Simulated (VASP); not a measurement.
Input of a VASP 6.6.1 run:

INCAR

```
  PREC = Accurate
  ENCUT = 500
  EDIFF = 1E-6
  ISMEAR = 0
  SIGMA = 0.05
  LREAL = False
  LASPH = True
  NELM = 120
  ALGO = Normal
  ISIF = 2
  LWAVE = False
  LCHARG = False
  GGA = PS
  NBANDS = 32
  GGA_COMPAT = False
```

KPOINTS

```
Automatic mesh
0
Gamma
  8 8 8
```

Contents of POSCAR:

```
Bi2TeSe2
1.0
    2.0915010839      1.2075287138      9.7123292659
   -2.0915010839      1.2075287138      9.7123292659
    0.0000000000     -2.4150574275      9.7123292659
Bi Te Se
2 1 2
Direct
    0.3980600000      0.3980600000      0.3980600000
    0.6019400000      0.6019400000      0.6019400000
    0.0000000000      0.0000000000      0.0000000000
    0.2116000000      0.2116000000      0.2116000000
    0.7884000000      0.7884000000      0.7884000000
```

Potentials or basis: VASP PAW PBE potentials, release 64 (Bi_d, Te, Se).

The run is started by

```console
$ cat potpaw_PBE.64/Bi_d/POTCAR potpaw_PBE.64/Te/POTCAR potpaw_PBE.64/Se/POTCAR > POTCAR
$ mpirun -np 1 vasp_std > vasp.out
```

What does it give for the pressure?

1.9 GPa.

Estimate the band gap on the k mesh.

0.43 eV.

Predict the largest force.

1.797 eV/Å.

Stress tensor (GPa, compression positive):
```
1.81 0.00 0.00
0.00 1.81 0.00
0.00 0.00 2.09
```

Caveat: the PAW data sets were made with another functional, which shifts forces and pressure a little; spin-orbit coupling is left out, which moves the levels of the heavy elements. Expect the measured gap to be larger: semilocal functionals such as PBEsol lack the derivative discontinuity.

Cost: the PBEsol single point behind this (5 atoms in its input) took 46 min on one MPI rank of virtual AMD Turin. The host was shared with other jobs, which can slow a run.
